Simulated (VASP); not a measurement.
Set up this calculation in VASP 6.6.1, as the native input.

```yaml
Task: single point
Functional: PBE
Dispersion: D3(BJ)
Potentials_or_basis: VASP PAW PBE potentials, release 64 (In_d, Sb)
Cutoff: 400 eV
k_mesh: 6 × 6 × 1
Occupations: gaussian, width 0.05 eV
Spin: no spin polarisation
Dipole_correction: yes
Further_INCAR_settings: ALGO = Normal; EDIFF = 1e-06; NBANDS = 26; NELMDL = -8
```

The structure of InSb lies in POSCAR:

```
InSb
1.0
    4.6453220799      0.0000000000      0.0000000000
   -2.3226610400      4.0229669299      0.0000000000
    0.0000000000      0.0000000000     19.0491156800
In Sb
2 2
Direct
    0.3333333333      0.6666666667      0.2768925303
    1.0000000000      0.0000000000      0.5642842356
    0.6666666667      0.3333333333      0.2362314385
    0.6666666667      0.3333333333      0.5236231439
```

This cell differs from its parent crystal: layers slid over each other.

The input as run:

INCAR

```
ALGO = Normal
DIPOL = 0.5 0.5 0.400
EDIFF = 1E-6
ENCUT = 400
GGA = PE
GGA_COMPAT = F
IDIPOL = 3
ISIF = 2
ISMEAR = 0
IVDW = 12
LASPH = T
LCHARG = F
LDIPOL = T
LREAL = F
LWAVE = F
NBANDS = 26
NELM = 120
NELMDL = -8
PREC = Accurate
SIGMA = 0.05
```

KPOINTS

```
k-points
0
Gamma
  6 6 1
```

Potentials or basis: VASP PAW PBE potentials, release 64 (In_d, Sb).

Run with:

```console
$ cat potpaw_PBE.64/In_d/POTCAR potpaw_PBE.64/Sb/POTCAR > POTCAR
$ mpirun -np 1 vasp_std > vasp.out
```

Results of the run:

| Item | Value |
| --- | --- |
| Largest force | 0.097 eV/Å |
| Band gap on the k mesh | 0.18 eV |
| Dispersion energy per atom | -0.172 eV |

Caveat: the cell differs from its parent crystal (layers slid over each other); semilocal functionals underestimate gaps, and a narrow one can read as zero; spin-orbit coupling is left out, which moves the levels of the heavy elements.

Run time: 110 s on 1 thread of Intel Xeon 8481C, on a shared host, peak memory 0.34 GiB.
